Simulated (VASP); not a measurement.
Input of a VASP 6.6.1 run:

INCAR

```
PREC = Accurate
ENCUT = 520
EDIFF = 1E-8
ISMEAR = -1
SIGMA = 0.15
LREAL = False
LASPH = True
NELM = 60
ALGO = Normal
ISIF = 2
LWAVE = False
LCHARG = False
GGA = PS
NBANDS = 43
IBRION = 8
NSW = 1
KPAR = 4
```

KPOINTS

```
Automatic mesh
0
Gamma
  12 12 4
```

POSCAR

```
Nb2AlC
1.0
    3.0933667162      0.0000000000      0.0000000000
   -1.5466833581      2.6789341595      0.0000000000
    0.0000000000      0.0000000000     13.8475763218
Al Nb C
2 4 2
Direct
    0.3333333333      0.6666666667      0.7500000000
    0.6666666667      0.3333333333      0.2500000000
    0.3333333333      0.6666666667      0.0888069798
    0.6666666667      0.3333333333      0.5888069798
    0.6666666667      0.3333333333      0.9111930202
    0.3333333333      0.6666666667      0.4111930202
    0.0000000000      0.0000000000      0.0000000000
    0.0000000000      0.0000000000      0.5000000000
```

Potentials or basis: VASP PAW PBE potentials, release 64 (Al, Nb_sv, C).

Launch:

```sh
$ cat potpaw_PBE.64/Al/POTCAR potpaw_PBE.64/Nb_sv/POTCAR potpaw_PBE.64/C/POTCAR > POTCAR
$ mpirun -np 4 vasp_std > vasp.out
```

What does it give for the highest phonon frequency at Γ?

653 cm⁻¹.

Phonon frequencies in cm⁻¹ (negative: imaginary):
```tsv
q point	frequencies
(0.000, 0.000, 0.000)	0 0 0 84 84 124 149 149 183 183 187 187 199 199 230 272 348 351 636 637 653 653 653 653
```

Cost: the PBEsol phonon run behind this needed 34 min (wall time) on 4 MPI ranks of Intel Xeon 6975P-C (Granite Rapids). The host was shared with other jobs, which can slow a run.
